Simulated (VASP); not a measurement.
Set up this calculation in VASP 6.6.1, as the native input.

```
Task                   : relaxation of cell and atoms
Functional             : PBE
Potentials or basis    : VASP PAW PBE potentials, release 64 (B, C)
Cutoff                 : 600 eV
k mesh                 : 5 × 5 × 2
Occupations            : gaussian, width 0.2 eV
Spin                   : no spin polarisation
Dipole correction      : no
Further INCAR settings : ALGO = Normal; EDIFF = 1e-07; IBRION = 2; EDIFFG = -0.08; NSW = 36; ISIF = 3
```

The structure of B3C4 lies in POSCAR:

```
B3C4
1.0
    3.4415781100      0.0000000000      0.0000000000
   -1.7207890600      2.9804940800      0.0000000000
    0.0000000000      0.0000000000      7.3320309100
B C
3 4
Direct
    0.0000000000      0.0000000000      0.5000000000
    0.3333333300      0.6666666700      0.5000000000
    0.6666666700      0.3333333300      0.5000000000
    0.0000000000      0.0000000000      0.3375767800
    0.0000000000      0.0000000000      0.6624232200
    0.0000000000      0.0000000000      0.1011402500
    0.0000000000      0.0000000000      0.8988597500
```

The cell was generated, and may not be a known phase.

One way to write it, as run:

INCAR

```
SYSTEM = B3C4
PREC = Accurate
ENCUT = 600
EDIFF = 1E-7
ISMEAR = 0
SIGMA = 0.2
LREAL = .False.
LASPH = .True.
NELM = 120
ALGO = Normal
ISIF = 3
LWAVE = .False.
LCHARG = .False.
GGA = PE
IBRION = 2
NSW = 36
EDIFFG = -0.08
GGA_COMPAT = .False.
NELMIN = 4
```

KPOINTS

```
regular mesh
0
Gamma
  5 5 2
  0 0 0
```

Potentials or basis: VASP PAW PBE potentials, release 64 (B, C).

Run with:

```sh
$ cat potpaw_PBE.64/B/POTCAR potpaw_PBE.64/C/POTCAR > POTCAR
$ mpirun -np 1 vasp_std > vasp.out
```

It gave:

```yaml
Relaxed_volume: 9.79 Å³/atom
Relaxed_cell: a = 3.365 Å, b = 3.365 Å, c = 6.988 Å, α = 90.00°, β = 90.00°, γ = 120.00°
Space_group_after_relaxing_to_0.1_Å: P6/mmm (No. 191)
Pressure_after_relaxing: -0.4 GPa
Largest_force_after_relaxing: 0.079 eV/Å
Band_gap_on_the_k_mesh: zero (an odd number of electrons rules out a gap without spin polarisation)
```

Caveat: the k points lie up to 0.45 Å⁻¹ apart in the final cell, too coarse for converged energies and pressures of a metal; an odd number of electrons without spin polarisation forces a metal; a magnetic or distorted state may lie lower; the relaxation stopped at a loose force limit of 0.08 eV/Å, so its end isn't a converged minimum.

It took 4.2 min on 1 thread of Intel Xeon 8481C (shared host), peak memory 0.2 GiB.
